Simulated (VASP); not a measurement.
AlN:

```xyz
4
Lattice="3.0886 0.0000 -0.4633 -1.5443 2.6748 0.2316 -0.7415 0.0000 5.1413" Properties=species:S:1:pos:R:3 pbc="T T T"
Al   -0.0011    1.7832    0.0078
Al    1.1724    0.8916    2.3468
N    -0.2844    1.7832    1.9716
N     0.8892    0.8916    4.3106
```

This cell differs from its parent crystal: engineering shear strain xz -0.3000, normal strain along z +0.0400.

- Program: VASP 6.6.1
- Task: relaxation of the atoms
- Functional: LDA
- Potentials or basis: VASP PAW LDA potentials, release 64 (Al, N)
- Cutoff: 520 eV
- k mesh: 9 × 9 × 6
- Occupations: gaussian, width 0.05 eV
- Spin: no spin polarisation

At the start: pressure -0.1 GPa; volume 10.39 Å³/atom.

Question: Where does the relaxation end?

Answer: Over 15 steps the energy falls by 71.7 meV/atom at a fixed cell; space group Cc (No. 9, to 0.1 Å) before and after.

Step by step:
```tsv
step	energy change (eV)	largest force (eV/Å)	pressure (GPa)
1	0.0000	2.4203	-0.10
2	-0.1330	1.5893	-6.09
3	-0.2596	0.5735	-5.04
4	-0.2807	0.1923	-6.12
5	-0.2808	0.1633	-6.06
6	-0.2829	0.0962	-6.08
7	-0.2842	0.1551	-6.12
8	-0.2856	0.1015	-6.11
9	-0.2865	0.0450	-6.05
10	-0.2866	0.0384	-6.06
11	-0.2867	0.0109	-6.11
12	-0.2867	0.0110	-6.12
13	-0.2867	0.0143	-6.13
14	-0.2867	0.0116	-6.12
15	-0.2867	0.0021	-6.15
```

Final structure:
```
Al N
1.0
     3.08862    0.00000   -0.46329
    -1.54431    2.67482    0.23165
    -0.74154    0.00000    5.14133
Al N
2 2
Direct
  0.35037 0.66274 0.01082
  0.68764 0.33726 0.51082
  0.32561 0.68922 0.37418
  0.63638 0.31078 0.87418
```

Caveat: the cell differs from its parent crystal (engineering shear strain xz -0.3000, normal strain along z +0.0400).

Cost: the LDA relaxation behind this (4 atoms in its input) needed 2.1 min of wall time on one MPI rank of Intel Xeon 6975P-C (Granite Rapids). Launch command: `mpirun -np 1 vasp_std > vasp.out`. The host was shared, so the time is rough.
